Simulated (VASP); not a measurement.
# KGe3Pb (P6_3/mmc) in VASP: notebook

Runs on KGe3Pb. Level: PBE. Tasks: single point, relaxation of cell and atoms.

All numbers are computed with VASP 6.6.1; they aren't measurements. Logs are shortened: lines on timing, memory, paths and dates and some standing lists are left out, and cuts for length are marked.

## Step 1: The cell of the first run

Symmetry: P6_3/mmc, No. 194, hexagonal system. The conventional cell has a = 6.805 Å, b = 6.805 Å, c = 7.520 Å, α = 90.00°, β = 90.00°, γ = 120.00°. K (site symmetry -6m2) has 12 Ge at 3.44 to 4.03 Å and 6 Pb at 4.36 Å within 4.5 Å. Ge (site symmetry mm2) has 2 Ge at 2.50 Å and 2 Pb at 3.12 Å within 3.3 Å. Pb (site symmetry -3m) has 6 Ge at 3.12 Å and 2 Pb at 3.76 Å within 4.1 Å.

## Step 2: Single point, PBE

INCAR

```
  PREC = Accurate
  ENCUT = 520
  EDIFF = 1E-7
  ISMEAR = 0
  SIGMA = 0.1
  LREAL = F
  LASPH = T
  NELM = 100
  ALGO = Normal
  ISIF = 2
  LWAVE = F
  LCHARG = T
  GGA = PE
  LVHAR = T
  NBANDS = 76
  KPAR = 2
```

KPOINTS

```
regular mesh
0
Gamma
  6 6 6
```

POSCAR

```
KGe3Pb
1.0
    6.8050344263      0.0000000000      0.0000000000
   -3.4025172132      5.8933326868      0.0000000000
    0.0000000000      0.0000000000      7.5203006414
K Ge Pb
2 6 2
Direct
    0.3333333333      0.6666666667      0.7500000000
    0.6666666667      0.3333333333      0.2500000000
    0.2107632932      0.4215265864      0.2500000000
    0.7892367068      0.2107632932      0.7500000000
    0.7892367068      0.5784734136      0.7500000000
    0.2107632932      0.7892367068      0.2500000000
    0.5784734136      0.7892367068      0.2500000000
    0.4215265864      0.2107632932      0.7500000000
    0.0000000000      0.0000000000      0.5000000000
    0.0000000000      0.0000000000      0.0000000000
```

Potentials or basis: VASP PAW PBE potentials, release 64 (K_sv, Ge_d, Pb_d).

On the command line:

```
> cat potpaw_PBE.64/K_sv/POTCAR potpaw_PBE.64/Ge_d/POTCAR potpaw_PBE.64/Pb_d/POTCAR > POTCAR
> mpirun -np 2 vasp_std > vasp.out
```

OUTCAR:

```text
PREC = Accurate
   ENCUT = 520
   EDIFF = 1E-7
   ISMEAR = 0
   LREAL = F
   LASPH = T
   NELM = 100
   ISIF = 2
   GGA = PE

 ion  position               nearest neighbor table
   1  0.333  0.667  0.750-
   2  0.667  0.333  0.250-
   3  0.211  0.422  0.250-   7 2.50   6 2.50   9 3.12  10 3.12
   4  0.789  0.211  0.750-   8 2.50   5 2.50   9 3.12  10 3.12
   5  0.789  0.578  0.750-   8 2.50   4 2.50   9 3.12  10 3.12
   6  0.211  0.789  0.250-   7 2.50   3 2.50   9 3.12  10 3.12
   7  0.578  0.789  0.250-   3 2.50   6 2.50   9 3.12  10 3.12
   8  0.422  0.211  0.750-   5 2.50   4 2.50   9 3.12  10 3.12
   9  0.000  0.000  0.500-   7 3.12   8 3.12   3 3.12   5 3.12   4 3.12   6 3.12  10 3.76  10 3.76

  10  0.000  0.000  0.000-   7 3.12   8 3.12   3 3.12   5 3.12   4 3.12   6 3.12   9 3.76   9 3.76

  LATTYP: Found a hexagonal cell.
 ALAT       =     6.8050344263
 C/A-ratio  =     1.1051083904

  Lattice vectors:

 A1 = (   6.8050344263,   0.0000000000,   0.0000000000)
 A2 = (  -3.4025172132,   5.8933326868,   0.0000000000)
 A3 = (   0.0000000000,   0.0000000000,   7.5203006414)

Analysis of symmetry for initial positions (statically):
=====================================================================
 Subroutine PRICEL returns:
 Original cell was already a primitive cell.

 Routine SETGRP: Setting up the symmetry group for a
 hexagonal supercell.

 Subroutine GETGRP returns: Found 24 space group operations
 (whereof 12 operations were pure point group operations)
 out of a pool of 24 trial point group operations.

The static configuration has the point symmetry D_3d.
 The point group associated with its full space group is D_6h.

Analysis of symmetry for dynamics (positions and initial velocities):
=====================================================================
 Subroutine PRICEL returns:
 Original cell was already a primitive cell.

 Routine SETGRP: Setting up the symmetry group for a
 hexagonal supercell.

 Subroutine GETGRP returns: Found 24 space group operations
 (whereof 12 operations were pure point group operations)
 out of a pool of 24 trial point group operations.

The dynamic configuration has the point symmetry D_3d.
 The point group associated with its full space group is D_6h.

 Subroutine INISYM returns: Found 24 space group operations
 (whereof 12 operations are pure point group operations),
 and found     1 'primitive' translations

----------------------------------------------------------------------------------------

                                     Primitive cell

  volume of cell :     301.5966

  direct lattice vectors                    reciprocal lattice vectors
     6.805034426  0.000000000  0.000000000     0.146950028  0.084841638  0.000000000
    -3.402517213  5.893332687  0.000000000     0.000000000  0.169683277  0.000000000
     0.000000000  0.000000000  7.520300641     0.000000000  0.000000000  0.132973407

  length of vectors
     6.805034426  6.805034426  7.520300641     0.169683277  0.169683277  0.132973407

  position of ions in fractional coordinates (direct lattice)
     0.333333333  0.666666667  0.750000000
     0.666666667  0.333333333  0.250000000
     0.210763293  0.421526586  0.250000000
     0.789236707  0.210763293  0.750000000
     0.789236707  0.578473414  0.750000000
     0.210763293  0.789236707  0.250000000
     0.578473414  0.789236707  0.250000000
     0.421526586  0.210763293  0.750000000
     0.000000000  0.000000000  0.500000000
     0.000000000  0.000000000  0.000000000

  ion indices of the primitive-cell ions
   primitive index   ion index
                 1           1
                 2           2
                 3           3
                 4           4
                 5           5
                 6           6
                 7           7
                 8           8
                 9           9
                10          10

----------------------------------------------------------------------------------------

 KPOINTS: regular mesh

Automatic generation of k-mesh.
 Grid dimensions read from file:
 generate k-points for:    6    6    6

 Generating k-lattice:

  Cartesian coordinates                     Fractional coordinates (reciprocal lattice)
     0.024491671  0.014140273  0.000000000     0.166666667  0.000000000  0.000000000
     0.000000000  0.028280546  0.000000000     0.000000000  0.166666667  0.000000000
     0.000000000  0.000000000  0.022162235     0.000000000  0.000000000  0.166666667

  Length of vectors
     0.028280546  0.028280546  0.022162235

  Shift w.r.t. Gamma in fractional coordinates (k-lattice)
     0.000000000  0.000000000  0.000000000

 Subroutine IBZKPT returns following result:
 ===========================================

 Found     28 irreducible k-points:

 Following reciprocal coordinates:
            Coordinates               Weight
  0.000000  0.000000  0.000000      1.000000
  0.166667  0.000000  0.000000      6.000000
  0.333333  0.000000  0.000000      6.000000
  0.500000  0.000000  0.000000      3.000000
  0.166667  0.166667  0.000000      6.000000
  0.333333  0.166667  0.000000     12.000000
[... 16 lines left out ...]
  0.166667  0.000000  0.500000      6.000000
  0.333333  0.000000  0.500000      6.000000
 [... further k-points ...]
   k-points           NKPTS =     28   k-points in BZ     NKDIM =     28   number of bands    NBANDS=     76
   number of dos      NEDOS =    301   number of ions     NIONS =     10
   total plane-waves  NPLWV = 163296
   dimension x,y,z NGX =    54 NGY =   54 NGZ =   56
   dimension x,y,z NGXF=   108 NGYF=  108 NGZF=  112
   ions per type =               2   6   2
   NGX,Y,Z   is equivalent  to a cutoff of  13.19, 13.19, 12.38 a.u.
   NGXF,Y,Z  is equivalent  to a cutoff of  26.38, 26.38, 24.76 a.u.
 SYSTEM =  unknown system
   PREC   = accura    normal or accurate (medium, high low for compatibility)
   ISTART =      0    job   : 0-new  1-cont  2-samecut
   ICHARG =      2    charge: 1-file 2-atom 10-const
   ISPIN  =      1    spin polarized calculation?
   LNONCOLLINEAR =      F non collinear calculations
   LSORBIT =      F    spin-orbit coupling
   LASPH  =      T    aspherical Exc in radial PAW
   ENCUT  =  520.0 eV  38.22 Ry    6.18 a.u.  12.65 12.65 13.98*2*pi/ulx,y,z
   NELM   =    100;   NELMIN=  2; NELMDL= -5     # of ELM steps
   EDIFF  = 0.1E-06   stopping-criterion for ELM
   LREAL  =      F    real-space projection
   EDIFFG = 0.1E-05   stopping-criterion for IOM
   NSW    =      0    number of steps for IOM
   IBRION =     -1    ionic relax: 0-MD 1-quasi-New 2-CG
   NFREE  =      0    steps in history (QN), initial steepest desc. (CG)
   ISIF   =      2    stress and relaxation
   ISYM   =      2    0-nonsym 1-usesym 2-fastsym
   POTIM  = 0.5000    time-step for ionic-motion
   TEBEG  =    0.0;   TEEND  =   0.0 temperature during run
   PSTRESS=    0.0 pullay stress
   NELECT =     130.0000    total number of electrons
   NUPDOWN=      -1.0000    fix difference up-down
   EMIN   =  10.00;   EMAX   =-10.00  energy-range for DOS
   EFERMI =   0.00;   METHOD = LEGACY
   ISMEAR =     0;   SIGMA  =   0.10  broadening in eV -4-tet -1-fermi 0-gaus
   EFERMI_NEDOS =   21; number of points for ismear=-14 and -15
   IALGO  =     38    algorithm
   IMIX   =      4    mixing-type and parameters
     AMIX     =   0.40;   BMIX     =  1.00
     AMIX_MAG =   1.60;   BMIX_MAG =  1.00
  volume/ion in A,a.u.               =      30.16       203.53
  Fermi-wavevector in a.u.,A,eV,Ry     =   1.236651  2.336931 20.807464  1.529305
  Thomas-Fermi vector in A             =   2.371251
   LORBIT       =      0    0 simple, 1 ext, 2 COOP (PROOUT), +10 PAW based schemes
   GGA     = PE    functional components
   LHFCALC =     F    Hartree Fock is set to
   AEXX    =    0.0000 exact exchange contribution
   IVDW    =     0    specifies the selected vdW correction
   LEPSILON=     F    determine dielectric tensor
   LRPA    =     F    only Hartree local field effects (RPA)
 non-spin polarized calculation
 Gauss-broadening in eV      SIGMA  =   0.10
  energy-cutoff  :      520.00
  volume of cell :      301.60
 maximum number of plane-waves:      8164
 NGX is ok and might be reduce to    54

 number of electron     129.9999944 magnetization

 Free energy of the ion-electron system (eV)
  ---------------------------------------------------
  ext. energy  EPLUGINS =         0.00000000
  ---------------------------------------------------
  free energy    TOTEN  =       -35.16927955 eV

  energy without entropy =      -35.15409081  energy(sigma->0) =      -35.16168518

 E-fermi :   3.2237     XC(G=0):  -8.8954

 val. band max:        3.2168854394   @ k =   0.1667   0.0000   0.0000
 cond. band min:       3.2741592422   @ k =   0.1667   0.1667   0.1667
 fundamental gap:      0.0572738028
 Fermi energy:         3.2236859820

 k-point     1 :       0.0000    0.0000    0.0000
  band No.  band energies     occupation
      1     -27.2022      2.00000
      2     -27.2016      2.00000
      3     -21.1457      2.00000
      4     -21.1450      2.00000
      5     -21.0838      2.00000
      6     -21.0838      2.00000
[... 68 lines left out ...]
     75       7.5739      0.00000
     76       7.9218      0.00000

 k-point     2 :       0.1667    0.0000    0.0000
  band No.  band energies     occupation
      1     -27.2021      2.00000
      2     -27.2016      2.00000
      3     -21.1454      2.00000
      4     -21.1448      2.00000
      5     -21.0837      2.00000
      6     -21.0835      2.00000
[... 1730 lines left out ...]
 k-point    24 :       0.3333    0.0000    0.5000
  band No.  band energies     occupation
      1     -27.2018      2.00000
      2     -27.2018      2.00000
      3     -21.1446      2.00000
      4     -21.1446      2.00000
      5     -21.0834      2.00000
      6     -21.0834      2.00000
[... 68 lines left out ...]
     75       7.1368      0.00000
     76       7.1368      0.00000

 [... further k-points ...]

------------------------ aborting loop because EDIFF is reached ----------------------------------------

  FORCE on cell =-STRESS in cart. coord.  units (eV):
  Direction    XX          YY          ZZ          XY          YZ          ZX
  --------------------------------------------------------------------------------------
  -------------------------------------------------------------------------------------
  Total       -0.0127713     -0.0127713     -0.0714583      0.0000000      0.0000000      0.0000000
  in kB       -0.0678450     -0.0678450     -0.3796094      0.0000000      0.0000000      0.0000000
  external PRESSURE =      -0.1717665 kB  Pullay stress =       0.0000000 kB

 VOLUME and BASIS-vectors are now :
 -----------------------------------------------------------------------------
  energy-cutoff  :      520.00
  volume of cell :      301.60
      direct lattice vectors                 reciprocal lattice vectors
     6.805034426  0.000000000  0.000000000     0.146950028  0.084841638  0.000000000
    -3.402517213  5.893332687  0.000000000     0.000000000  0.169683277  0.000000000
     0.000000000  0.000000000  7.520300641     0.000000000  0.000000000  0.132973407

 POSITION                                       TOTAL-FORCE (eV/Angst)
 -----------------------------------------------------------------------------------
     -0.00000      3.92889      5.64023         0.000000      0.000000      0.000000
      3.40252      1.96444      1.88008         0.000000     -0.000000     -0.000000
     -0.00000      2.48420      1.88008         0.000000     -0.002667      0.000000
      4.65366      1.24210      5.64023         0.002310     -0.001333      0.000000
      3.40252      3.40914      5.64023        -0.000000      0.002667     -0.000000
     -1.25114      4.65123      1.88008        -0.002310      0.001333      0.000000
      1.25114      4.65123      1.88008         0.002310      0.001333      0.000000
      2.15138      1.24210      5.64023        -0.002310     -0.001333      0.000000
      0.00000      0.00000      3.76015         0.000000      0.000000      0.000000
      0.00000      0.00000      0.00000         0.000000      0.000000      0.000000
 -----------------------------------------------------------------------------------
    total drift:                               -0.000000      0.000000      0.000000

  FREE ENERGIE OF THE ION-ELECTRON SYSTEM (eV)
  ---------------------------------------------------
  free  energy   TOTEN  =       -35.1692795514 eV

  energy  without entropy=      -35.1540908101  energy(sigma->0) =      -35.16168518
```

Run time: 3.6 min. Hardware: 2 MPI ranks of Intel Xeon 6975P-C (Granite Rapids), shared host; peak memory 0.72 GiB.

What came out:

* Free energy: -35.1693 eV
* Pressure: 0.0 GPa
* Band gap on the k mesh: zero (bands 65 and 66 overlap by 1.19 eV)

Forces on the atoms (eV/Å):
```
K    0.000  0.000  0.000
K    0.000  0.000  0.000
Ge   0.000 -0.003  0.000
Ge   0.002 -0.001  0.000
Ge   0.000  0.003  0.000
Ge  -0.002  0.001  0.000
Ge   0.002  0.001  0.000
Ge  -0.002 -0.001  0.000
Pb   0.000  0.000  0.000
Pb   0.000  0.000  0.000
```

Levels at points of the mesh, in eV from the Fermi level:
```tsv
k point	band 63	band 64	band 65	band 66	band 67	band 68
(0.00, 0.00, 0.00)	-1.17	-1.17	-0.99	-0.13	0.96	0.96
(0.50, 0.00, 0.00)	-1.17	-0.94	-0.32	0.34	0.97	1.06
(0.00, 0.00, 0.50)	-1.21	-1.21	0.85	0.85	0.85	0.85
(0.50, 0.00, 0.50)	-1.06	-1.06	-0.25	-0.25	0.30	0.30
```

Caveat: spin-orbit coupling is left out, which moves the levels of the heavy elements.

## Step 3: Relaxation of cell and atoms, PBE

INCAR

```
  ALGO = Normal
  EDIFF = 1E-6
  EDIFFG = -0.01
  ENCUT = 600
  GGA = PE
  IBRION = 2
  ISIF = 3
  ISMEAR = 0
  KPAR = 2
  LASPH = True
  LCHARG = False
  LREAL = False
  LWAVE = False
  NELM = 80
  NSW = 100
  PREC = Accurate
  SIGMA = 0.1
```

KPOINTS

```
k-points
0
Gamma
  6 6 6
```

POSCAR

```
KGe3Pb
1.0
    6.7081881074      0.0000000000      0.0000000000
   -3.3540940537      5.8094613143      0.0000000000
    0.0000000000      0.0000000000      7.7417052923
K Ge Pb
2 6 2
Direct
    0.3333333333      0.6666666667      0.7500000000
    0.6666666667      0.3333333333      0.2500000000
    0.2080495090      0.4160990181      0.2500000000
    0.7919504910      0.2080495090      0.7500000000
    0.7919504910      0.5839009819      0.7500000000
    0.2080495090      0.7919504910      0.2500000000
    0.5839009819      0.7919504910      0.2500000000
    0.4160990181      0.2080495090      0.7500000000
    0.0000000000      0.0000000000      0.5000000000
    0.0000000000      0.0000000000      0.0000000000
```

Potentials or basis: VASP PAW PBE potentials, release 64 (K_sv, Ge_d, Pb_d).

On the command line:

```
> cat potpaw_PBE.64/K_sv/POTCAR potpaw_PBE.64/Ge_d/POTCAR potpaw_PBE.64/Pb_d/POTCAR > POTCAR
> mpirun -np 2 vasp_std > vasp.out
```

Wall time 28 min (2 MPI ranks of Intel Xeon 6975P-C (Granite Rapids), shared host); peak memory 0.92 GiB.

The run converged. Its results:

| Property | Result |
| --- | --- |
| Free energy | -35.1703 eV |
| Relaxed volume | 30.22 Å³/atom |
| Relaxed cell | a = 6.816 Å, b = 6.816 Å, c = 7.512 Å, α = 90.00°, β = 90.00°, γ = 120.00° |
| Space group after relaxing (to 0.1 Å) | P6_3/mmc (No. 194) |
| Energy gained by relaxing | 3.3 meV/atom |
| Ionic steps | 12 |
| Pressure after relaxing | 0.0 GPa |
| Largest force after relaxing | 0.007 eV/Å |
| Band gap on the k mesh | zero (bands 65 and 66 overlap by 1.21 eV) |

Forces on the atoms (eV/Å):
```
K    0.000  0.000  0.000
K    0.000  0.000  0.000
Ge   0.000 -0.007  0.000
Ge   0.006 -0.003  0.000
Ge   0.000  0.007  0.000
Ge  -0.006  0.003  0.000
Ge   0.006  0.003  0.000
Ge  -0.006 -0.003  0.000
Pb   0.000  0.000  0.000
Pb   0.000  0.000  0.000
```

The path:
| step | energy change (eV) | largest force (eV/Å) | pressure (GPa) | volume (Å³) |
| --- | --- | --- | --- | --- |
| 1 | 0.0000 | 0.1951 | -0.04 | 301.70 |
| 2 | -0.0113 | 0.0748 | 0.10 | 301.40 |
| 3 | -0.0164 | 0.0694 | 0.26 | 301.06 |
| 4 | -0.0243 | 0.0415 | 0.08 | 302.28 |
| 5 | -0.0294 | 0.0091 | -0.13 | 303.72 |
| 6 | -0.0263 | 0.0504 | -0.52 | 306.56 |
| 7 | -0.0303 | 0.0088 | -0.16 | 304.54 |
| 8 | -0.0302 | 0.0137 | -0.23 | 304.79 |
| 9 | -0.0322 | 0.0074 | -0.14 | 303.67 |
| 10 | -0.0329 | 0.0261 | -0.05 | 302.68 |
| 11 | -0.0330 | 0.0294 | -0.04 | 302.51 |
| 12 | -0.0332 | 0.0067 | -0.02 | 302.19 |

Final structure:
```xyz
10
Lattice="6.8156 0.0000 0.0000 -3.4078 5.9025 0.0000 0.0000 0.0000 7.5116" Properties=species:S:1:pos:R:3 pbc="T T T"
K     0.0000    3.9350    5.6337
K     3.4078    1.9675    1.8779
Ge    0.0000    2.4902    1.8779
Ge    4.6591    1.2451    5.6337
Ge    3.4078    3.4123    5.6337
Ge   -1.2513    4.6574    1.8779
Ge    1.2513    4.6574    1.8779
Ge    2.1565    1.2451    5.6337
Pb    3.4078    5.9025    3.7558
Pb    3.4078    5.9025    7.5116
```

Levels at points of the mesh, in eV from the Fermi level:
```csv
k point,band 63,band 64,band 65,band 66,band 67,band 68
"(0.00, 0.00, 0.00)",-1.16,-1.16,-0.98,-0.14,0.96,0.96
"(0.50, 0.00, 0.00)",-1.18,-0.93,-0.32,0.33,0.98,1.06
"(0.00, 0.00, 0.50)",-1.21,-1.21,0.86,0.86,0.86,0.86
"(0.50, 0.00, 0.50)",-1.06,-1.06,-0.25,-0.25,0.30,0.30
```

Caveat: spin-orbit coupling is left out, which moves the levels of the heavy elements.

(Part 1 of 2 ends here.)

The gap in the log of VASP goes by the Fermi energy; the results here count the filled bands.